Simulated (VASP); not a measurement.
Here is a VASP 6.6.1 calculation.

The input INCAR:

```
SYSTEM = Fe
ALGO = Normal ; EDIFF = 1E-6
ENCUT = 600 ; GGA = PE
GGA_COMPAT = .False. ; ISIF = 2
ISMEAR = -1 ; ISPIN = 2
LASPH = .True. ; LCHARG = .False.
LMAXMIX = 4 ; LORBIT = 11
LREAL = .False. ; LWAVE = .False.
MAGMOM = 4 4 ; NBANDS = 19
NELM = 200 ; PREC = Accurate
SIGMA = 0.15
```

KPOINTS

```
Automatic mesh
0
Gamma
  4 4 4
  0.5 0.5 0.5
```

The input POSCAR:

```
Fe
1.0
    2.7205930000     -0.0180740000      0.0487150000
   -0.0180740000      2.7417280000      0.0256320000
    0.0487150000      0.0256320000      2.6891310000
Fe
2
Direct
    0.6257570000      0.2068580000      0.8939380000
    1.0775070000      0.6884480000      1.3993360000
```

Potentials or basis: VASP PAW PBE potentials, release 64 (Fe).

Launch:

```console
$ cat potpaw_PBE.64/Fe/POTCAR > POTCAR
$ mpirun -np 1 vasp_std > vasp.out
```

Problem. Predict the pressure.

Solution. 33.7 GPa.

Problem. Estimate the largest force.

Solution. 1.484 eV/Å.

Problem. Predict the site moments.

Solution. Fe +1.86 μB.

Problem. Estimate the net moment.

Solution. 3.77 μB per cell.

Forces on the atoms (eV/Å):
```
Fe  -1.324 -0.604  0.292
Fe   1.324  0.604 -0.292
```

Caveat: the k points lie up to 0.58 Å⁻¹ apart; forces of over 1 eV/Å act on the atoms, so gaps and moduli don't describe the material at rest.

Run time: the PBE single point behind this (2 atoms in its input) took 17 s of wall time on one MPI rank of Intel Xeon 8481C. The host was shared with other jobs.
